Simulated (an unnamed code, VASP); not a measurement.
**Two plane-wave programs on Si2C3**

INCAR

```
SYSTEM = Si2C3
ALGO = Normal ; EDIFF = 1E-7
ENCUT = 520 ; GGA = PE
ISIF = 2 ; ISMEAR = 0
ISPIN = 2 ; LASPH = .TRUE.
LCHARG = .TRUE. ; LELF = .TRUE.
LORBIT = 11 ; LREAL = .FALSE.
LVHAR = .TRUE. ; LWAVE = .FALSE.
MAGMOM = 0 0 0 0 1 1 1 1 1 1 ; NBANDS = 35
NELM = 150 ; PREC = Accurate
SIGMA = 0.1
```

The input KPOINTS:

```
k-points
0
G
  6 6 1
  0 0 0
```

Contents of POSCAR:

```
Si2C3
1.0
    2.7256889300      0.0000000000      0.0000000000
   -1.3628444700      2.3605158600      0.0000000000
    0.0000000000      0.0000000000     21.3969796800
Si C
4 6
Direct
    0.3333333300      0.6666666700      0.0500000000
    0.3333333300      0.6666666700      0.2500000000
    0.6666666700      0.3333333300      0.9500000000
    0.6666666700      0.3333333300      0.7500000000
    0.3333333300      0.6666666700      0.8500000000
    0.3333333300      0.6666666700      0.4500000000
    0.3333333300      0.6666666700      0.6500000000
    0.6666666700      0.3333333300      0.1500000000
    0.6666666700      0.3333333300      0.3500000000
    0.6666666700      0.3333333300      0.5500000000
```

Input for the unnamed code:

```yaml
crystal:
  lattice:
    - [2.72568893, 0.0, 0.0]
    - [-1.36284447, 2.36051586, 0.0]
    - [0.0, 0.0, 21.39697968]
  atoms:
    - { symbol: Si, position: [0.33333333, 0.66666667, 0.05] }
    - { symbol: Si, position: [0.33333333, 0.66666667, 0.25] }
    - { symbol: Si, position: [0.66666667, 0.33333333, 0.95] }
    - { symbol: Si, position: [0.66666667, 0.33333333, 0.75] }
    - { symbol: C, position: [0.33333333, 0.66666667, 0.85], spin: 1.0 }
    - { symbol: C, position: [0.33333333, 0.66666667, 0.45], spin: 1.0 }
    - { symbol: C, position: [0.33333333, 0.66666667, 0.65], spin: 1.0 }
    - { symbol: C, position: [0.66666667, 0.33333333, 0.15], spin: 1.0 }
    - { symbol: C, position: [0.66666667, 0.33333333, 0.35], spin: 1.0 }
    - { symbol: C, position: [0.66666667, 0.33333333, 0.55], spin: 1.0 }
basis:
  ecutwfc: 420
kpoints:
  mp_grid: { grid: [6, 6, 1] }
hamiltonian:
  xc: pbe
scf:
  occupations: { method: gaussian, width: 0.1 }
  lower_state_search: "off"
output:
  forces: true
  stress: true
  eigenvalues: true
  populations: true
magnetization:
  spin_polarized: true
```

Alike in both runs: task single point; functional PBE; k mesh 6 × 6 × 1; occupations gaussian, width 0.1 eV; collinear spin.

```csv
,VASP,unnamed code
version,VASP 6.6.1,unnamed code
potentials or method,"VASP PAW PBE potentials, release 64 (Si, C)","scalar-relativistic, plane waves, PAW"
plane-wave cutoff (eV),520,420
valence electrons in the cell,40,40
```

VASP gave:

```
gap on the k mesh at the Fermi level (eV)                     : none
pressure (GPa)                                                : -21.0
traceless stress, the component that is largest in VASP (GPa) : -6.29
rms of the force components (eV/Å)                            : 0.564
net moment per atom (μB)                                      : 0.00
```

Problem. Which values does the unnamed code return?

Solution. gap on the k mesh at the Fermi level (eV): none; pressure (GPa): -21.0; traceless stress, the component that is largest in VASP (GPa): -6.30; rms of the force components (eV/Å): 0.566; net moment per atom (μB): 0.00.

Atom by atom the forces differ by 0.001 eV/Å (rms over components). A gap of «none» marks a metal or a gap that the smearing closes. With one functional, cell and mesh, what is left measures potentials, basis and numerics. The unnamed code's warnings: seeded moment not kept.

The k mesh is coarse, so the values compare programs but aren't converged.

Run times:

- unnamed code: 15 s of wall time on 1 thread of an Intel Xeon at 2.7 GHz, started by `dft run input.yaml --threads 1 --pin off --max-ram 2560MiB --backend cpu --events-out ev --progress --plain --runs-dir out`.

Each time is that of a single run on a host shared with other jobs, which can slow it. A run may also have computed things that aren't shown. The unnamed code was a development build. These times show the scale of the cost.
